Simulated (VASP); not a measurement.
**HfTeS: single point with LDA**

Crystal: HfTeS.

```
CELL_PARAMETERS angstrom
3.25045 0.00000 0.00000
-1.62522 2.81497 0.00000
0.00000 0.00000 5.65782
ATOMIC_POSITIONS crystal
Hf 0.33333 0.66667 0.02811
Te 0.00000 0.00000 0.67764
S 0.66667 0.33333 0.29425
```

| Property | Result |
| --- | --- |
| Program | VASP 6.6.1 |
| Task | single point |
| Functional | LDA |
| Potentials or basis | VASP PAW LDA potentials, release 64 (Hf_pv, Te, S) |
| Cutoff | 500 eV |
| k mesh | 6 × 6 × 4 |
| Occupations | fermi-dirac, width 0.05 eV |
| Spin | no spin polarisation |
| Dipole correction | no |
| Further INCAR settings | ALGO = Normal; EDIFF = 1e-06; NBANDS = 18 |

The pressure is 30.6 GPa and the largest force is 0.072 eV/Å. The band gap on the k mesh is zero (band 11 reaches 11.23 eV, above the bottom of band 12 at 9.32 eV).

Forces on the atoms (eV/Å):
```
Hf   0.000  0.000  0.047
Te   0.000  0.000 -0.072
S    0.000  0.000  0.025
```

Stress tensor (GPa, compression positive):
```
30.52  0.00  0.00
 0.00 30.52  0.00
 0.00  0.00 30.76
```

Levels at points of the mesh, in eV from the Fermi level:
```tsv
k point	band 9	band 10	band 11	band 12	band 13	band 14
(0.00, 0.00, 0.00)	-0.48	0.90	1.38	1.38	2.17	2.17
(0.50, 0.00, 0.00)	-3.30	-2.99	-1.25	-0.54	3.48	5.12
(0.00, 0.00, 0.50)	-2.75	0.79	0.79	1.55	1.55	2.17
(0.50, 0.00, 0.50)	-3.80	-1.67	-0.47	0.14	3.17	4.08
```

Wall time 25 s on 1 thread of AMD EPYC 7R13 (shared host), peak memory 0.13 GiB.

Caveat: the k points lie up to 0.37 Å⁻¹ apart; spin-orbit coupling is left out, which moves the levels of the heavy elements.
